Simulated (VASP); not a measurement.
# C (Fd-3m) in VASP: further runs, part 2 of 2

VASP 6.6.1.

## (3) Single point, r2SCAN

Contents of POSCAR:

```
C
1.0
    0.0000000000      1.7800000000      1.7800000000
    1.7800000000      0.0000000000      1.7800000000
    1.7800000000      1.7800000000      0.0000000000
C
2
Direct
    0.0000000000      0.0000000000      0.0000000000
    0.2500000000      0.2500000000      0.2500000000
```

Contents of INCAR.step1:

```
  PREC = Accurate
  ENCUT = 660
  ISMEAR = 0
  SIGMA = 0.1
  LREAL = F
  LASPH = T
  NELM = 120
  NBANDS = 11
  GGA = PE
  ALGO = Normal
  EDIFF = 1E-5
  LWAVE = T
  LCHARG = F
  GGA_COMPAT = F
```

Contents of INCAR.step2:

```
  PREC = Accurate
  ENCUT = 660
  EDIFF = 1E-6
  ISMEAR = 0
  SIGMA = 0.1
  LREAL = F
  LASPH = T
  NELM = 120
  ALGO = Normal
  ISIF = 2
  LWAVE = F
  LCHARG = F
  METAGGA = R2SCAN
  LMIXTAU = T
  NBANDS = 11
  ISTART = 1
  GGA_COMPAT = F
```

Contents of KPOINTS:

```
regular mesh
0
Gamma
  8 8 8
```

Potentials or basis: VASP PAW PBE potentials, release 64 (C).

Started as:

```bash
> cat potpaw_PBE.64/C/POTCAR > POTCAR
> cp INCAR.step1 INCAR
> mpirun -np 1 vasp_std > vasp.out
> cp INCAR.step2 INCAR
> mpirun -np 1 vasp_std > vasp.out
```

OUTCAR:

```text
PREC = Accurate
   ENCUT = 660
   EDIFF = 1E-6
   ISMEAR = 0
   LREAL = F
   LASPH = T
   NELM = 120
   ISIF = 2
   METAGGA = R2SCAN
   ISTART = 1

 ion  position               nearest neighbor table
   1  0.000  0.000  0.000-   2 1.54   2 1.54   2 1.54   2 1.54
   2  0.250  0.250  0.250-   1 1.54   1 1.54   1 1.54   1 1.54

  LATTYP: Found a face centered cubic cell.
 ALAT       =     3.5600000000

  Lattice vectors:

 A1 = (   0.0000000000,   1.7800000000,   1.7800000000)
 A2 = (   1.7800000000,   0.0000000000,   1.7800000000)
 A3 = (   1.7800000000,   1.7800000000,   0.0000000000)

Analysis of symmetry for initial positions (statically):
=====================================================================
 Subroutine PRICEL returns:
 Original cell was already a primitive cell.

 Routine SETGRP: Setting up the symmetry group for a
 face centered cubic supercell.

 Subroutine GETGRP returns: Found 48 space group operations
 (whereof 24 operations were pure point group operations)
 out of a pool of 48 trial point group operations.

The static configuration has the point symmetry T_d .
 The point group associated with its full space group is O_h .

Analysis of symmetry for dynamics (positions and initial velocities):
=====================================================================
 Subroutine PRICEL returns:
 Original cell was already a primitive cell.

 Routine SETGRP: Setting up the symmetry group for a
 face centered cubic supercell.

 Subroutine GETGRP returns: Found 48 space group operations
 (whereof 24 operations were pure point group operations)
 out of a pool of 48 trial point group operations.

The dynamic configuration has the point symmetry T_d .
 The point group associated with its full space group is O_h .

 Subroutine INISYM returns: Found 48 space group operations
 (whereof 24 operations are pure point group operations),
 and found     1 'primitive' translations

[... 119 lines left out ...]
   METAGGA = R2SCAN    functional components
   LHFCALC =     F    Hartree Fock is set to
   AEXX    =    0.0000 exact exchange contribution
   IVDW    =     0    specifies the selected vdW correction
   LEPSILON=     F    determine dielectric tensor
   LRPA    =     F    only Hartree local field effects (RPA)
 non-spin polarized calculation
 Gauss-broadening in eV      SIGMA  =   0.10
  energy-cutoff  :      660.00
  volume of cell :       11.28
 maximum number of plane-waves:       445
 NGX is ok and might be reduce to    24

 number of electron       8.0000000 magnetization

 Free energy of the ion-electron system (eV)
  ---------------------------------------------------
  ext. energy  EPLUGINS =         0.00000000
  ---------------------------------------------------
  free energy    TOTEN  =       -19.66823313 eV

  energy without entropy =      -19.66823313  energy(sigma->0) =      -19.66823313

 E-fermi :  10.3634     XC(G=0): -14.2878

 val. band max:        9.7927732051   @ k =   0.0000   0.0000   0.0000
 cond. band min:      14.1326502247   @ k =   0.3750   0.3750   0.0000
 fundamental gap:      4.3398770196
 Fermi energy:        10.3633576253

 k-point     1 :       0.0000    0.0000    0.0000
  band No.  band energies     occupation
      1     -12.9796      2.00000
      2       9.7928      2.00000
      3       9.7928      2.00000
      4       9.7928      2.00000
      5      15.6443      0.00000
      6      15.6443      0.00000
      7      15.6443      0.00000
      8      23.7459      0.00000
      9      30.2691      0.00000
     10      37.2452      0.00000
     11      37.2452      0.00000
[... 309 lines left out ...]
 k-point    24 :      -0.3750    0.2500    0.1250
  band No.  band energies     occupation
      1      -5.9294      2.00000
      2      -3.2844      2.00000
      3       3.0557      2.00000
      4       4.8111      2.00000
      5      18.5798      0.00000
      6      19.7144      0.00000
      7      23.6012      0.00000
      8      25.6061      0.00000
      9      29.1810      0.00000
     10      35.2129      0.00000
     11      37.4867      0.00000

 [... further k-points ...]

------------------------ aborting loop because EDIFF is reached ----------------------------------------

  FORCE on cell =-STRESS in cart. coord.  units (eV):
  Direction    XX          YY          ZZ          XY          YZ          ZX
  --------------------------------------------------------------------------------------
  -------------------------------------------------------------------------------------
  Total        0.0175168      0.0175168      0.0175168     -0.0000000      0.0000000     -0.0000000
  in kB        2.4881391      2.4881391      2.4881391     -0.0000000      0.0000000     -0.0000000
  external PRESSURE =       2.4881391 kB  Pullay stress =       0.0000000 kB

 VOLUME and BASIS-vectors are now :
 -----------------------------------------------------------------------------
  energy-cutoff  :      660.00
  volume of cell :       11.28
      direct lattice vectors                 reciprocal lattice vectors
     0.000000000  1.780000000  1.780000000    -0.280898876  0.280898876  0.280898876
     1.780000000  0.000000000  1.780000000     0.280898876 -0.280898876  0.280898876
     1.780000000  1.780000000  0.000000000     0.280898876  0.280898876 -0.280898876

 POSITION                                       TOTAL-FORCE (eV/Angst)
 -----------------------------------------------------------------------------------
      0.00000      0.00000      0.00000         0.000000      0.000000      0.000000
      0.89000      0.89000      0.89000        -0.000000     -0.000000     -0.000000
 -----------------------------------------------------------------------------------
    total drift:                               -0.000000      0.000000      0.000000

  FREE ENERGIE OF THE ION-ELECTRON SYSTEM (eV)
  ---------------------------------------------------
  free  energy   TOTEN  =       -19.6682331318 eV

  energy  without entropy=      -19.6682331318  energy(sigma->0) =      -19.66823313
```

OSZICAR.step1:

```text
N       E                     dE             d eps       ncg     rms          rms(c)
DAV:   1     0.431229046389E+01    0.43123E+01   -0.53285E+03   646   0.859E+02
DAV:   2    -0.183658081163E+02   -0.22678E+02   -0.21223E+02   834   0.141E+02
DAV:   3    -0.188394542642E+02   -0.47365E+00   -0.47219E+00   743   0.158E+01
DAV:   4    -0.188402339454E+02   -0.77968E-03   -0.77966E-03   700   0.788E-01
DAV:   5    -0.188402349138E+02   -0.96845E-06   -0.96826E-06   728   0.266E-02    0.557E+00
DAV:   6    -0.183538799328E+02    0.48635E+00   -0.25393E-01   650   0.355E+00    0.332E+00
DAV:   7    -0.181901005366E+02    0.16378E+00   -0.31081E-01   677   0.398E+00    0.758E-01
DAV:   8    -0.181919095374E+02   -0.18090E-02   -0.86879E-03   665   0.702E-01    0.435E-02
DAV:   9    -0.181919485493E+02   -0.39012E-04   -0.61023E-05   751   0.631E-02    0.242E-02
DAV:  10    -0.181919694243E+02   -0.20875E-04   -0.15474E-05   671   0.347E-02    0.522E-03
DAV:  11    -0.181919694756E+02   -0.51343E-07   -0.24599E-07   322   0.459E-03
   1 F= -.18191969E+02 E0= -.18191969E+02  d E =-.937894E-11
```

It took 18 s on 1 thread of Intel Xeon 8481C, shared host; peak memory 0.13 GiB.

What came out:

```yaml
Free_energy: -19.6682 eV
Pressure: 0.2 GPa
Band_gap_on_the_k_mesh: 4.34 eV (least direct gap 5.85 eV)
```

Levels at points of the mesh, in eV from the valence-band top:
| k point | band 2 | band 3 | band 4 | band 5 | band 6 | band 7 |
| --- | --- | --- | --- | --- | --- | --- |
| (0.00, 0.00, 0.00) | 0.00 | 0.00 | 0.00 | 5.85 | 5.85 | 5.85 |
| (0.50, 0.00, 0.00) | -14.11 | -2.99 | -2.99 | 8.90 | 8.90 | 9.21 |
| (0.50, 0.50, 0.00) | -13.63 | -6.70 | -6.70 | 5.01 | 5.01 | 17.96 |

Caveat: the PAW data sets were made with another functional, which shifts forces and pressure a little.
